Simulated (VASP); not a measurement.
Set up this calculation in VASP 6.6.1, as the native input.

| Item | Value |
| --- | --- |
| Task | single point |
| Functional | PBE |
| Potentials or basis | VASP PAW PBE potentials, release 64 (Hf_pv, H) |
| Cutoff | 520 eV |
| k mesh | 6 × 6 × 6 |
| Occupations | gaussian, width 0.1 eV |
| Spin | no spin polarisation |
| Dipole correction | no |
| Further INCAR settings | ALGO = Normal; EDIFF = 1e-07; NBANDS = 16 |

The structure of HfH5 lies in POSCAR:

```
HfH5
1.0
    1.6477044636     -3.4520871289      0.0000000000
    1.6477044636      3.4520871289      0.0000000000
    0.0000000000      0.0000000000      3.2601561823
Hf H
1 5
Direct
    0.5000000000      0.5000000000      0.0000000000
    0.1858240890      0.8141759110      0.0000000000
    0.3427685021      0.6572314979      0.5000000000
    0.6572314979      0.3427685021      0.5000000000
    0.0000000000      0.0000000000      0.5000000000
    0.8141759110      0.1858240890      0.0000000000
```

The input as run:

INCAR

```
SYSTEM = HfH5
ALGO = Normal
EDIFF = 1E-7
ENCUT = 520
GGA = PE
ISIF = 2
ISMEAR = 0
LASPH = .True.
LCHARG = .False.
LREAL = .False.
LWAVE = .False.
NBANDS = 16
NELM = 60
PREC = Accurate
SIGMA = 0.1
```

KPOINTS

```
k-points
0
Gamma
  6 6 6
  0 0 0
```

Potentials or basis: VASP PAW PBE potentials, release 64 (Hf_pv, H).

Launch:

```bash
$ cat potpaw_PBE.64/Hf_pv/POTCAR potpaw_PBE.64/H/POTCAR > POTCAR
$ mpirun -np 1 vasp_std > vasp.out
```

Results of the run:

| Property | Result |
| --- | --- |
| Pressure | -0.7 GPa |
| Largest force | 0.004 eV/Å |
| Band gap on the k mesh | zero (an odd number of electrons rules out a gap without spin polarisation) |

Caveat: spin-orbit coupling is left out, which moves the levels of the heavy elements; an odd number of electrons without spin polarisation forces a metal; a magnetic or distorted state may lie lower.

Wall time 14 s on 1 thread of Intel(R) Xeon(R) 6975P-C (Granite Rapids), on a shared host, peak memory 0.16 GiB.
